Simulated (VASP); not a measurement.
Runs of VASP 6.6.1 on P. The structure is that of space group P6_3/mmc (No. 194), or close to it. The cells are those of the table. This isn't the form of P at room conditions, which is orthorhombic.

| cell | k mesh | gap on the mesh (eV) | pressure (GPa) |
| --- | --- | --- | --- |
| a = 2.692, b = 2.692, c = 4.497 Å, angles 90.0, 90.0, 120.0°, 2 atoms | 18 × 18 × 10 | none | -2.2 |
| a = 2.657, b = 2.657, c = 4.437 Å, angles 90.0, 90.0, 120.0°, 2 atoms | 19 × 19 × 10 | none | 2.1 |
| a = 2.675, b = 2.675, c = 4.467 Å, angles 90.0, 90.0, 120.0°, 2 atoms | 19 × 19 × 10 | none | (a) |
| a = 2.675, b = 2.675, c = 4.467 Å, angles 90.0, 90.0, 120.0°, 2 atoms | 18 × 18 × 10 | none | 0.0 |

Alike in all rows: task single point; level LDA; potentials or basis VASP PAW LDA potentials, release 64 (P); no spin polarisation; cutoff (eV) 520; smearing fermi-dirac 0.02 eV.

Question: Estimate the missing entries.

Answer: (a) -0.2.

A gap of «none» marks levels without a gap at the run's occupations.

Time and hardware: 4 timed runs behind this (LDA single point; inputs of 2 atoms) needed 19 to 36 s of wall time each, on one MPI rank of Intel Xeon (Emerald Rapids) or Intel Xeon 8481C. Launch command: `mpirun -np 1 vasp_std > vasp.out`. The hosts were shared with other jobs, which can slow a run.
